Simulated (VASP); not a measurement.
# Li (Im-3m) in VASP: single point with PBEsol

Aim: the single point of Li with PBEsol.

Everything below comes from runs of VASP 6.6.1. Logs are shortened: lines on timing, memory, paths and dates and some standing lists are left out, and cuts for length are marked.

### 1 The cell of the first run

Symmetry: Im-3m, No. 229, cubic system. The conventional cell has a = 3.509 Å, b = 3.509 Å, c = 3.509 Å, α = 90.00°, β = 90.00°, γ = 90.00°. Within 4.0 Å of Li (site symmetry m-3m) lie 14 Li at 3.04 to 3.51 Å.

### 2 Single point, PBEsol

File INCAR:

```
PREC = Accurate ; ENCUT = 750
EDIFF = 1E-6 ; ISMEAR = -1
SIGMA = 0.0272 ; LREAL = False
LASPH = True ; NELM = 120
ALGO = Normal ; ISIF = 2
LWAVE = False ; LCHARG = True
GGA = PS ; LELF = True
LVHAR = True ; NBANDS = 8
GGA_COMPAT = False
```

File KPOINTS:

```
Automatic mesh
0
Gamma
  12 12 12
```

File POSCAR:

```
Li
1.0
   -1.7546500000      1.7546500000      1.7546500000
    1.7546500000     -1.7546500000      1.7546500000
    1.7546500000      1.7546500000     -1.7546500000
Li
1
Direct
    0.0000000000      0.0000000000      0.0000000000
```

Potentials or basis: VASP PAW PBE potentials, release 64 (Li_sv).

On the command line:

```
> cat potpaw_PBE.64/Li_sv/POTCAR > POTCAR
> mpirun -np 1 vasp_std > vasp.out
```

OUTCAR:

```text
PREC = Accurate
   ENCUT = 750
   EDIFF = 1E-6
   ISMEAR = -1
   LREAL = False
   LASPH = True
   NELM = 120
   ISIF = 2
   GGA = PS

 ion  position               nearest neighbor table
   1  0.000  0.000  0.000-

  LATTYP: Found a body centered cubic cell.
 ALAT       =     3.5093000000

  Lattice vectors:

 A1 = (  -1.7546500000,   1.7546500000,   1.7546500000)
 A2 = (   1.7546500000,  -1.7546500000,   1.7546500000)
 A3 = (   1.7546500000,   1.7546500000,  -1.7546500000)

Analysis of symmetry for initial positions (statically):
=====================================================================
 Subroutine PRICEL returns:
 Original cell was already a primitive cell.

 Routine SETGRP: Setting up the symmetry group for a
 body centered cubic supercell.

 Subroutine GETGRP returns: Found 48 space group operations
 (whereof 48 operations were pure point group operations)
 out of a pool of 48 trial point group operations.

The static configuration has the point symmetry O_h .

Analysis of symmetry for dynamics (positions and initial velocities):
=====================================================================
 Subroutine PRICEL returns:
 Original cell was already a primitive cell.

 Routine SETGRP: Setting up the symmetry group for a
 body centered cubic supercell.

 Subroutine GETGRP returns: Found 48 space group operations
 (whereof 48 operations were pure point group operations)
 out of a pool of 48 trial point group operations.

The dynamic configuration has the point symmetry O_h .

 Subroutine INISYM returns: Found 48 space group operations
 (whereof 48 operations are pure point group operations),
 and found     1 'primitive' translations

----------------------------------------------------------------------------------------

                                     Primitive cell

  volume of cell :      21.6088

  direct lattice vectors                    reciprocal lattice vectors
    -1.754650000  1.754650000  1.754650000     0.000000000  0.284957114  0.284957114
     1.754650000 -1.754650000  1.754650000     0.284957114  0.000000000  0.284957114
     1.754650000  1.754650000 -1.754650000     0.284957114  0.284957114  0.000000000

  length of vectors
     3.039142950  3.039142950  3.039142950     0.402990215  0.402990215  0.402990215

  position of ions in fractional coordinates (direct lattice)
     0.000000000  0.000000000  0.000000000

  ion indices of the primitive-cell ions
   primitive index   ion index
                 1           1

----------------------------------------------------------------------------------------

 KPOINTS: Automatic mesh

Automatic generation of k-mesh.
 Grid dimensions read from file:
 generate k-points for:   12   12   12

 Generating k-lattice:

  Cartesian coordinates                     Fractional coordinates (reciprocal lattice)
     0.000000000  0.023746426  0.023746426     0.083333333  0.000000000  0.000000000
     0.023746426  0.000000000  0.023746426     0.000000000  0.083333333  0.000000000
     0.023746426  0.023746426  0.000000000     0.000000000  0.000000000  0.083333333

  Length of vectors
     0.033582518  0.033582518  0.033582518

  Shift w.r.t. Gamma in fractional coordinates (k-lattice)
     0.000000000  0.000000000  0.000000000

 Subroutine IBZKPT returns following result:
 ===========================================

 Found     72 irreducible k-points:

 Following reciprocal coordinates:
            Coordinates               Weight
  0.000000  0.000000  0.000000      1.000000
  0.083333  0.000000  0.000000     12.000000
  0.166667  0.000000  0.000000     12.000000
  0.250000  0.000000  0.000000     12.000000
  0.333333  0.000000  0.000000     12.000000
  0.416667  0.000000  0.000000     12.000000
[... 16 lines left out ...]
  0.333333  0.083333  0.083333     24.000000
  0.416667  0.083333  0.083333     12.000000
 [... further k-points ...]
   k-points           NKPTS =     72   k-points in BZ     NKDIM =     72   number of bands    NBANDS=      8
   number of dos      NEDOS =    301   number of ions     NIONS =      1
   total plane-waves  NPLWV =  21952
   dimension x,y,z NGX =    28 NGY =   28 NGZ =   28
   dimension x,y,z NGXF=    56 NGYF=   56 NGZF=   56
   ions per type =               1
   NGX,Y,Z   is equivalent  to a cutoff of  15.32, 15.32, 15.32 a.u.
   NGXF,Y,Z  is equivalent  to a cutoff of  30.63, 30.63, 30.63 a.u.
 SYSTEM =  unknown system
   PREC   = accura    normal or accurate (medium, high low for compatibility)
   ISTART =      0    job   : 0-new  1-cont  2-samecut
   ICHARG =      2    charge: 1-file 2-atom 10-const
   ISPIN  =      1    spin polarized calculation?
   LNONCOLLINEAR =      F non collinear calculations
   LSORBIT =      F    spin-orbit coupling
   LASPH  =      T    aspherical Exc in radial PAW
   ENCUT  =  750.0 eV  55.12 Ry    7.42 a.u.   6.79  6.79  6.79*2*pi/ulx,y,z
   NELM   =    120;   NELMIN=  2; NELMDL= -5     # of ELM steps
   EDIFF  = 0.1E-05   stopping-criterion for ELM
   LREAL  =      F    real-space projection
   EDIFFG = 0.1E-04   stopping-criterion for IOM
   NSW    =      0    number of steps for IOM
   IBRION =     -1    ionic relax: 0-MD 1-quasi-New 2-CG
   NFREE  =      0    steps in history (QN), initial steepest desc. (CG)
   ISIF   =      2    stress and relaxation
   ISYM   =      2    0-nonsym 1-usesym 2-fastsym
   POTIM  = 0.5000    time-step for ionic-motion
   TEBEG  =    0.0;   TEEND  =   0.0 temperature during run
   PSTRESS=    0.0 pullay stress
   NELECT =       3.0000    total number of electrons
   NUPDOWN=      -1.0000    fix difference up-down
   EMIN   =  10.00;   EMAX   =-10.00  energy-range for DOS
   EFERMI =   0.00;   METHOD = LEGACY
   ISMEAR =    -1;   SIGMA  =   0.03  broadening in eV -4-tet -1-fermi 0-gaus
   EFERMI_NEDOS =   21; number of points for ismear=-14 and -15
   IALGO  =     38    algorithm
   IMIX   =      4    mixing-type and parameters
     AMIX     =   0.40;   BMIX     =  1.00
     AMIX_MAG =   1.60;   BMIX_MAG =  1.00
  volume/ion in A,a.u.               =      21.61       145.82
  Fermi-wavevector in a.u.,A,eV,Ry     =   0.847692  1.601906  9.776898  0.718582
  Thomas-Fermi vector in A             =   1.963238
   LORBIT       =      0    0 simple, 1 ext, 2 COOP (PROOUT), +10 PAW based schemes
   GGA     = PS    functional components
   LHFCALC =     F    Hartree Fock is set to
   AEXX    =    0.0000 exact exchange contribution
   IVDW    =     0    specifies the selected vdW correction
   LEPSILON=     F    determine dielectric tensor
   LRPA    =     F    only Hartree local field effects (RPA)
 non-spin polarized calculation
  energy-cutoff  :      750.00
  volume of cell :       21.61
 maximum number of plane-waves:      1048
   NGX = 13   NGY = 13   NGZ = 13

 number of electron       2.9999999 magnetization

 Free energy of the ion-electron system (eV)
  ---------------------------------------------------
  ext. energy  EPLUGINS =         0.00000000
  ---------------------------------------------------
  free energy    TOTEN  =        -1.95956576 eV

  energy without entropy =       -1.95721847  energy(sigma->0) =       -1.95839212

 E-fermi :   0.4538     XC(G=0):  -6.8637

 val. band max:        0.4189465471   @ k =   0.2500   0.2500   0.0000
 cond. band min:       0.4680053180   @ k =  -0.3333   0.4167   0.1667
 fundamental gap:      0.0490587710
 Fermi energy:         0.4538277202

 k-point     1 :       0.0000    0.0000    0.0000
  band No.  band energies     occupation
      1     -45.5595      2.00000
      2      -3.0268      2.00000
      3      14.4398      0.00000
      4      14.4398      0.00000
      5      14.4398      0.00000
      6      19.0270      0.00000
      7      19.0270      0.00000
      8      19.0270      0.00000

 k-point     2 :       0.0833    0.0000    0.0000
  band No.  band energies     occupation
      1     -45.5585      2.00000
      2      -2.8992      2.00000
      3      13.5787      0.00000
      4      13.8466      0.00000
      5      14.2235      0.00000
      6      17.5136      0.00000
      7      17.7032      0.00000
      8      19.1042      0.00000

 k-point     3 :       0.1667    0.0000    0.0000
  band No.  band energies     occupation
      1     -45.5556      2.00000
      2      -2.5134      2.00000
      3      11.3297      0.00000
      4      12.7600      0.00000
      5      13.6479      0.00000
      6      16.2245      0.00000
      7      16.6385      0.00000
      8      18.8851      0.00000

 k-point     4 :       0.2500    0.0000    0.0000
  band No.  band energies     occupation
      1     -45.5517      2.00000
      2      -1.8718      2.00000
      3       8.7745      0.00000
      4      11.7598      0.00000
      5      12.9456      0.00000
      6      15.0529      0.00000
      7      16.4485      0.00000
      8      19.3278      0.00000

 k-point     5 :       0.3333    0.0000    0.0000
  band No.  band energies     occupation
      1     -45.5477      2.00000
      2      -0.9895      2.00000
      3       6.4194      0.00000
      4      11.0046      0.00000
      5      12.3395      0.00000
      6      14.2120      0.00000
      7      16.5347      0.00000
      8      20.2293      0.00000
[... 177 lines left out ...]
 k-point    22 :       0.2500    0.0833    0.0833
  band No.  band energies     occupation
      1     -45.5469      2.00000
      2      -0.7250      2.00000
      3       6.5285      0.00000
      4       9.6072      0.00000
      5      10.2262      0.00000
      6      17.2048      0.00000
      7      17.8483      0.00000
      8      20.8944      0.00000

 k-point    23 :       0.3333    0.0833    0.0833
  band No.  band energies     occupation
      1     -45.5444      2.00000
      2       0.3382      1.97192
      3       4.5643      0.00000
      4       9.1373      0.00000
      5       9.8553      0.00000
      6      16.9480      0.00000
      7      18.0705      0.00000
      8      21.8983      0.00000

 k-point    24 :       0.4167    0.0833    0.0833
  band No.  band energies     occupation
      1     -45.5434      2.00000
      2       1.0475      0.00000
      3       3.5516      0.00000
      4       8.9795      0.00000
      5       9.7301      0.00000
      6      16.8428      0.00000
      7      18.1714      0.00000
      8      22.6103      0.00000

 [... further k-points ...]

------------------------ aborting loop because EDIFF is reached ----------------------------------------

  FORCE on cell =-STRESS in cart. coord.  units (eV):
  Direction    XX          YY          ZZ          XY          YZ          ZX
  --------------------------------------------------------------------------------------
  -------------------------------------------------------------------------------------
  Total       -0.1177861     -0.1177861     -0.1177861     -0.0000000     -0.0000000      0.0000000
  in kB       -8.7331972     -8.7331972     -8.7331972     -0.0000000     -0.0000000      0.0000000
  external PRESSURE =      -8.7331972 kB  Pullay stress =       0.0000000 kB

 VOLUME and BASIS-vectors are now :
 -----------------------------------------------------------------------------
  energy-cutoff  :      750.00
  volume of cell :       21.61
      direct lattice vectors                 reciprocal lattice vectors
    -1.754650000  1.754650000  1.754650000     0.000000000  0.284957114  0.284957114
     1.754650000 -1.754650000  1.754650000     0.284957114  0.000000000  0.284957114
     1.754650000  1.754650000 -1.754650000     0.284957114  0.284957114  0.000000000

 POSITION                                       TOTAL-FORCE (eV/Angst)
 -----------------------------------------------------------------------------------
      0.00000      0.00000      0.00000        -0.000000      0.000000      0.000000
 -----------------------------------------------------------------------------------
    total drift:                               -0.000000     -0.000000     -0.000000

  FREE ENERGIE OF THE ION-ELECTRON SYSTEM (eV)
  ---------------------------------------------------
  free  energy   TOTEN  =        -1.9595657642 eV

  energy  without entropy=       -1.9572184681  energy(sigma->0) =       -1.95839212
```

Wall time 7.4 s (1 thread of Intel Xeon 8481C, shared host); peak memory 0.15 GiB.

What came out:

| Quantity | Value |
| --- | --- |
| Free energy | -1.9596 eV |
| Pressure | -0.9 GPa |
| Band gap on the k mesh | zero (an odd number of electrons rules out a gap without spin polarisation) |

Levels at points of the mesh, in eV from the Fermi level:
```tsv
k point	band 1	band 2	band 3	band 4	band 5	band 6
(0.00, 0.00, 0.00)	-46.01	-3.48	13.99	13.99	13.99	18.57
(0.50, 0.00, 0.00)	-46.00	0.26	3.05	9.93	11.36	13.08
(0.50, 0.50, 0.50)	-45.99	5.30	5.30	5.30	7.49	7.49
```

Caveat: the PAW data sets were made with another functional, which shifts forces and pressure a little.

The gap in the log of VASP goes by the Fermi energy; the results here count the filled bands.